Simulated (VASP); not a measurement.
# CmAs (P1) in VASP: single point with PBE+U

Aim: the single point of CmAs with PBE+U.

Program: VASP 6.6.1. These are calculated values, not measurements. Logs are shortened: lines on timing, memory, paths and dates and some standing lists are left out, and cuts for length are marked.

### 1 The cell of the first run

The typed cell holds 2 atoms: a = 4.258 Å, b = 4.223 Å, c = 4.160 Å, α = 57.97°, β = 59.05°, γ = 58.85°.

### 2 Single point, PBE+U

File INCAR:

```
SYSTEM = CmAs
PREC     = Accurate       ! precision mode
ENCUT    = 520            ! plane-wave cutoff, eV
EDIFF    = 1E-6           ! SCF threshold, eV
ISMEAR   = -1             ! smearing method
SIGMA    = 0.1            ! smearing width, eV
LREAL    = .FALSE.        ! projectors in reciprocal space
LASPH    = .TRUE.         ! aspherical terms in the spheres
NELM     = 150            ! most SCF steps
ALGO     = Normal         ! electronic algorithm
ISIF     = 2              ! what is computed and relaxed
LWAVE    = .FALSE.        ! write WAVECAR
LCHARG   = .FALSE.        ! write CHGCAR
LMAXMIX  = 6              ! l up to which the mixer works
LDAU     = .TRUE.         ! DFT+U
LDAUTYPE = 2            
LDAUL    = 3 -1           ! shell
LDAUU    = 5.51 0         ! U, eV
LDAUJ    = 0 0          
LDAUPRINT= 1            
GGA      = PE             ! functional
NBANDS   = 18             ! bands
```

File KPOINTS:

```
Automatic mesh
0
Gamma
  5 5 5
  0 0.5 0.5
```

File POSCAR:

```
CmAs
1.0
    0.0233750000      2.9948030000      3.0271050000
    2.9871390000      0.0665680000      2.9839110000
    2.9587300000      2.9232010000      0.0949770000
Cm As
1 1
Direct
    0.4499320000      0.4814940000      0.5232860000
    0.9657070000      0.9920620000      0.0707560000
```

Potentials or basis: VASP PAW PBE potentials, release 64 (Cm, As).

The run is started by

```bash
> cat potpaw_PBE.64/Cm/POTCAR potpaw_PBE.64/As/POTCAR > POTCAR
> mpirun -np 1 vasp_std > vasp.out
```

OUTCAR:

```text
SYSTEM = CmAs
   PREC = Accurate
   ENCUT = 520
   EDIFF = 1E-6
   ISMEAR = -1
   LREAL = .FALSE.
   LASPH = .TRUE.
   NELM = 150
   ISIF = 2
   GGA = PE

 ion  position               nearest neighbor table
   1  0.450  0.481  0.523-   2 2.74   2 2.80   2 2.88   2 3.06   2 3.12   2 3.14
   2  0.966  0.992  0.071-   1 2.74   1 2.80   1 2.88   1 3.06   1 3.12   1 3.14

  LATTYP: Found a triclinic cell.
 ALAT       =     4.1603134413
 B/A-ratio  =     1.0149945083
 C/A-ratio  =     0.9974141392
 COS(alpha) =     0.0008182715
 COS(beta)  =     0.4748257455
 COS(gamma) =     0.5302978332

  Lattice vectors:

 A1 = (   2.9587300000,   2.9232010000,   0.0949770000)
 A2 = (   2.9871390000,   0.0665680000,   2.9839110000)
 A3 = (   2.9353550000,  -0.0716020000,  -2.9321280000)

Analysis of symmetry for initial positions (statically):
=====================================================================
 Subroutine PRICEL returns:
 Original cell was already a primitive cell.

 Routine SETGRP: Setting up the symmetry group for a
 triclinic supercell.

 Subroutine GETGRP returns: Found  1 space group operations
 (whereof  1 operations were pure point group operations)
 out of a pool of  2 trial point group operations.

The static configuration has the point symmetry C_1 .

Analysis of symmetry for dynamics (positions and initial velocities):
=====================================================================
 Subroutine PRICEL returns:
 Original cell was already a primitive cell.

 Routine SETGRP: Setting up the symmetry group for a
 triclinic supercell.

 Subroutine GETGRP returns: Found  1 space group operations
 (whereof  1 operations were pure point group operations)
 out of a pool of  2 trial point group operations.

The dynamic configuration has the point symmetry C_1 .

 Subroutine INISYM returns: Found  1 space group operations
 (whereof  1 operations are pure point group operations),
 and found     1 'primitive' translations

----------------------------------------------------------------------------------------

                                     Primitive cell

  volume of cell :      51.2230

  direct lattice vectors                    reciprocal lattice vectors
     0.023375000  2.994803000  3.027105000    -0.170162875  0.166817273  0.166625435
     2.987139000  0.066568000  2.983911000     0.167198381 -0.174807609  0.171651162
     2.958730000  2.923201000  0.094977000     0.170523418  0.175168154 -0.174615713

  length of vectors
     4.258257400  4.222695296  4.160313441     0.290770429  0.296609373  0.300420981

  position of ions in fractional coordinates (direct lattice)
     0.449932000  0.481494000  0.523286000
     0.965707000  0.992062000  0.070756000

  ion indices of the primitive-cell ions
[... 80 lines left out ...]
   NFREE  =      0    steps in history (QN), initial steepest desc. (CG)
   ISIF   =      2    stress and relaxation
   ISYM   =      2    0-nonsym 1-usesym 2-fastsym
   POTIM  = 0.5000    time-step for ionic-motion
   TEBEG  =    0.0;   TEEND  =   0.0 temperature during run
   PSTRESS=    0.0 pullay stress
   NELECT =      23.0000    total number of electrons
   NUPDOWN=      -1.0000    fix difference up-down
   EMIN   =  10.00;   EMAX   =-10.00  energy-range for DOS
   EFERMI =   0.00;   METHOD = LEGACY
   ISMEAR =    -1;   SIGMA  =   0.10  broadening in eV -4-tet -1-fermi 0-gaus
   EFERMI_NEDOS =   21; number of points for ismear=-14 and -15
   IALGO  =     38    algorithm
   IMIX   =      4    mixing-type and parameters
     AMIX     =   0.40;   BMIX     =  1.00
     AMIX_MAG =   1.60;   BMIX_MAG =  1.00
  volume/ion in A,a.u.               =      25.61       172.83
  Fermi-wavevector in a.u.,A,eV,Ry     =   1.253610  2.368980 21.382078  1.571538
  Thomas-Fermi vector in A             =   2.387455
   LORBIT       =      0    0 simple, 1 ext, 2 COOP (PROOUT), +10 PAW based schemes
 LDA+U is selected, type is set to LDAUTYPE =  2
   angular momentum for each species LDAUL =     3   -1
   U (eV)           for each species LDAUU =   5.5  0.0
   J (eV)           for each species LDAUJ =   0.0  0.0
   GGA     = PE    functional components
   LHFCALC =     F    Hartree Fock is set to
   AEXX    =    0.0000 exact exchange contribution
   IVDW    =     0    specifies the selected vdW correction
   LEPSILON=     F    determine dielectric tensor
   LRPA    =     F    only Hartree local field effects (RPA)
 non-spin polarized calculation
  energy-cutoff  :      520.00
  volume of cell :       51.22
 maximum number of plane-waves:      1397
   NGX = 15   NGY = 15   NGZ = 15

atom =   1  type =  1  l = 3

 onsite density matrix

spin component  1

  0.6056 -0.1968 -0.1994  0.0054  0.0331  0.2122 -0.2591
 -0.1968  0.1385 -0.0968 -0.1271 -0.1055 -0.0104  0.1401
 -0.1994 -0.0968  0.7370  0.2599 -0.1326  0.0815 -0.0628
  0.0054 -0.1271  0.2599  0.2572  0.2642 -0.0113  0.0060
  0.0331 -0.1055 -0.1326  0.2642  0.7272 -0.0943  0.2182
  0.2122 -0.0104  0.0815 -0.0113 -0.0943  0.7845  0.2767
 -0.2591  0.1401 -0.0628  0.0060  0.2182  0.2767  0.4950

spin component  2

  0.6056 -0.1968 -0.1994  0.0054  0.0331  0.2122 -0.2591
 -0.1968  0.1385 -0.0968 -0.1271 -0.1055 -0.0104  0.1401
 -0.1994 -0.0968  0.7370  0.2599 -0.1326  0.0815 -0.0628
  0.0054 -0.1271  0.2599  0.2572  0.2642 -0.0113  0.0060
  0.0331 -0.1055 -0.1326  0.2642  0.7272 -0.0943  0.2182
  0.2122 -0.0104  0.0815 -0.0113 -0.0943  0.7845  0.2767
 -0.2591  0.1401 -0.0628  0.0060  0.2182  0.2767  0.4950

 occupancies and eigenvectors

  o =  0.0020  v =  0.2412  0.9140  0.1378  0.1585  0.1516  0.0227 -0.1971  0.0000  0.0000  0.0000  0.0000  0.0000  0.0000  0.0000      0.0000  0.0000  0.0000  0.0000  0.0000  0.0000  0.0000  0.0000  0.0000  0.0000  0.0000  0.0000  0.0000  0.0000
  o =  0.0020  v =  0.0000  0.0000  0.0000  0.0000  0.0000  0.0000  0.0000  0.2412  0.9140  0.1378  0.1585  0.1516  0.0227 -0.1971      0.0000  0.0000  0.0000  0.0000  0.0000  0.0000  0.0000  0.0000  0.0000  0.0000  0.0000  0.0000  0.0000  0.0000
  o =  0.0098  v =  0.5296  0.0151  0.3234 -0.2696 -0.1005 -0.4104  0.6029  0.0000  0.0000  0.0000  0.0000  0.0000  0.0000  0.0000      0.0000  0.0000  0.0000  0.0000  0.0000  0.0000  0.0000  0.0000  0.0000  0.0000  0.0000  0.0000  0.0000  0.0000
  o =  0.0098  v =  0.0000  0.0000  0.0000  0.0000  0.0000  0.0000  0.0000  0.5296  0.0151  0.3234 -0.2696 -0.1005 -0.4104  0.6029      0.0000  0.0000  0.0000  0.0000  0.0000  0.0000  0.0000  0.0000  0.0000  0.0000  0.0000  0.0000  0.0000  0.0000
  o =  0.0105  v =  0.0000  0.0000  0.0000  0.0000  0.0000  0.0000  0.0000  0.0886  0.0202 -0.2971  0.7851 -0.4446 -0.1315  0.2686      0.0000  0.0000  0.0000  0.0000  0.0000  0.0000  0.0000  0.0000  0.0000  0.0000  0.0000  0.0000  0.0000  0.0000
  o =  0.0105  v =  0.0886  0.0202 -0.2971  0.7851 -0.4446 -0.1315  0.2686  0.0000  0.0000  0.0000  0.0000  0.0000  0.0000  0.0000      0.0000  0.0000  0.0000  0.0000  0.0000  0.0000  0.0000  0.0000  0.0000  0.0000  0.0000  0.0000  0.0000  0.0000
  o =  0.8302  v =  0.0000  0.0000  0.0000  0.0000  0.0000  0.0000  0.0000  0.4653 -0.3986  0.4334  0.4388  0.3333  0.0225 -0.3641      0.0000  0.0000  0.0000  0.0000  0.0000  0.0000  0.0000  0.0000  0.0000  0.0000  0.0000  0.0000  0.0000  0.0000
  o =  0.8302  v =  0.4653 -0.3986  0.4334  0.4388  0.3333  0.0225 -0.3641  0.0000  0.0000  0.0000  0.0000  0.0000  0.0000  0.0000      0.0000  0.0000  0.0000  0.0000  0.0000  0.0000  0.0000  0.0000  0.0000  0.0000  0.0000  0.0000  0.0000  0.0000
  o =  0.9554  v = -0.1024 -0.0090 -0.4164  0.0859  0.6062 -0.6642  0.0009  0.0000  0.0000  0.0000  0.0000  0.0000  0.0000  0.0000      0.0000  0.0000  0.0000  0.0000  0.0000  0.0000  0.0000  0.0000  0.0000  0.0000  0.0000  0.0000  0.0000  0.0000
  o =  0.9554  v =  0.0000  0.0000  0.0000  0.0000  0.0000  0.0000  0.0000 -0.1024 -0.0090 -0.4164  0.0859  0.6062 -0.6642  0.0009      0.0000  0.0000  0.0000  0.0000  0.0000  0.0000  0.0000  0.0000  0.0000  0.0000  0.0000  0.0000  0.0000  0.0000
  o =  0.9675  v =  0.0000  0.0000  0.0000  0.0000  0.0000  0.0000  0.0000 -0.5627  0.0662  0.5108  0.2926  0.3210  0.0970  0.4690      0.0000  0.0000  0.0000  0.0000  0.0000  0.0000  0.0000  0.0000  0.0000  0.0000  0.0000  0.0000  0.0000  0.0000
  o =  0.9675  v = -0.5627  0.0662  0.5108  0.2926  0.3210  0.0970  0.4690  0.0000  0.0000  0.0000  0.0000  0.0000  0.0000  0.0000      0.0000  0.0000  0.0000  0.0000  0.0000  0.0000  0.0000  0.0000  0.0000  0.0000  0.0000  0.0000  0.0000  0.0000
  o =  0.9696  v = -0.3315  0.0254  0.4074 -0.0130 -0.4332 -0.6022 -0.4159  0.0000  0.0000  0.0000  0.0000  0.0000  0.0000  0.0000      0.0000  0.0000  0.0000  0.0000  0.0000  0.0000  0.0000  0.0000  0.0000  0.0000  0.0000  0.0000  0.0000  0.0000
  o =  0.9696  v =  0.0000  0.0000  0.0000  0.0000  0.0000  0.0000  0.0000 -0.3315  0.0254  0.4074 -0.0130 -0.4332 -0.6022 -0.4159      0.0000  0.0000  0.0000  0.0000  0.0000  0.0000  0.0000  0.0000  0.0000  0.0000  0.0000  0.0000  0.0000  0.0000

 number of electron      23.0000001 magnetization

 Free energy of the ion-electron system (eV)
  ---------------------------------------------------
  ext. energy  EPLUGINS =         0.00000000
  ---------------------------------------------------
  free energy    TOTEN  =       -17.18180008 eV

  energy without entropy =      -17.11198818  energy(sigma->0) =      -17.14689413

 E-fermi :   6.5997     XC(G=0): -10.5103

 val. band max:        6.5982536129   @ k =  -0.0000  -0.3000   0.1000
 cond. band min:       6.6647014536   @ k =   0.0000   0.3000   0.1000
 fundamental gap:      0.0664478407
 Fermi energy:         6.5997286453

 k-point     1 :      -0.0000    0.1000    0.1000
  band No.  band energies     occupation
      1     -41.3435      2.00000
      2     -11.8977      2.00000
      3     -11.8322      2.00000
      4     -11.7861      2.00000
      5      -3.7204      2.00000
      6       5.0790      2.00000
[... 481 lines left out ...]
      5      -2.4473      2.00000
      6       3.4848      2.00000
[... 10 lines left out ...]
     17      11.9921      0.00000
     18      12.4898      0.00000

 [... further k-points ...]
[... 5 lines left out ...]
  --------------------------------------------------------------------------------------
  -------------------------------------------------------------------------------------
  Total        1.2785633      1.7109517      0.6651987     -0.6741021      0.0424345      0.1810236
  in kB       39.9915278     53.5159819     20.8064086    -21.0848936      1.3272870      5.6621436
  external PRESSURE =      38.1046394 kB  Pullay stress =       0.0000000 kB

 VOLUME and BASIS-vectors are now :
 -----------------------------------------------------------------------------
  energy-cutoff  :      520.00
  volume of cell :       51.22
      direct lattice vectors                 reciprocal lattice vectors
     0.023375000  2.994803000  3.027105000    -0.170162875  0.166817273  0.166625435
     2.987139000  0.066568000  2.983911000     0.167198381 -0.174807609  0.171651162
     2.958730000  2.923201000  0.094977000     0.170523418  0.175168154 -0.174615713

 POSITION                                       TOTAL-FORCE (eV/Angst)
 -----------------------------------------------------------------------------------
      2.99707      2.90918      2.84843         0.803008      1.010730      0.373067
      3.19535      3.16498      5.89024        -0.803008     -1.010730     -0.373067
 -----------------------------------------------------------------------------------
    total drift:                               -0.000582     -0.001276     -0.001039

  FREE ENERGIE OF THE ION-ELECTRON SYSTEM (eV)
  ---------------------------------------------------
  free  energy   TOTEN  =       -17.1818000807 eV

  energy  without entropy=      -17.1119881792  energy(sigma->0) =      -17.14689413
```

Wall time 3.3 min (1 thread of Intel Xeon Platinum 8488C (Sapphire Rapids), shared host); peak memory 0.24 GiB.

Results:

```
Free energy            : -17.1818 eV
Pressure               : 3.8 GPa
Largest force          : 1.344 eV/Å
Band gap on the k mesh : zero (an odd number of electrons rules out a gap without spin polarisation)
```

Forces on the atoms (eV/Å):
```
Cm   0.803  1.011  0.373
As  -0.803 -1.011 -0.373
```

Eigenvalues of the final occupation matrices:
| site | spin | trace | eigenvalues |
| --- | --- | --- | --- |
| site 1 f | 1 | 3.75 | 0.00 0.01 0.01 0.83 0.96 0.97 0.97 |
| site 1 f | 2 | 3.75 | 0.00 0.01 0.01 0.83 0.96 0.97 0.97 |

Caveat: the k points lie up to 0.38 Å⁻¹ apart, too coarse for converged energies and pressures of a metal; spin-orbit coupling is left out, which moves the levels of the heavy elements; an odd number of electrons without spin polarisation forces a metal; a magnetic or distorted state may lie lower; U without spin polarisation on a metal has little footing; the U is typed as a test and isn't derived for this compound. Spin polarisation is off, so any magnetic state and its effect on volume and gap are missing.

The gap in the log of VASP goes by the Fermi energy; the results here count the filled bands.